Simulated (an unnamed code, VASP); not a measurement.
Two plane-wave programs on Cs

```
Cs
1.0
     5.56591    0.00000    0.00000
    -2.78295    4.82022    0.00000
     0.00000    0.00000   18.52158
Cs
4
Direct
  0.00000 0.00000 0.00000
  0.33333 0.66667 0.25000
  0.00000 0.00000 0.50000
  0.66667 0.33333 0.75000
```

Alike in both runs: task relaxation of cell and atoms; functional PBEsol; k mesh 9 × 9 × 4; occupations gaussian, width 0.1 eV; no spin polarisation.

|  | VASP | unnamed code |
| --- | --- | --- |
| version | VASP 6.6.1 | unnamed code |
| potentials or method | VASP PAW PBE potentials, release 64 (Cs_sv) | scalar-relativistic, plane waves, PAW |
| plane-wave cutoff (eV) | 500 | 420 |
| valence electrons in the cell | 36 | 36 |

```csv
,VASP,unnamed code,unnamed code less VASP
"gap on the k mesh at the Fermi level, each at its own relaxed structure (eV)",none,none,-
relaxed volume (Å³/atom),108.04,109.12,+1.076
relaxed length of the cell vector where the two differ most in proportion (Å),5.317,5.337,+0.0200
```

VASP's potentials were made for PBE, not for PBEsol. A gap of «none» marks a metal or a gap that the smearing closes.

Neither program's run includes spin-orbit coupling.
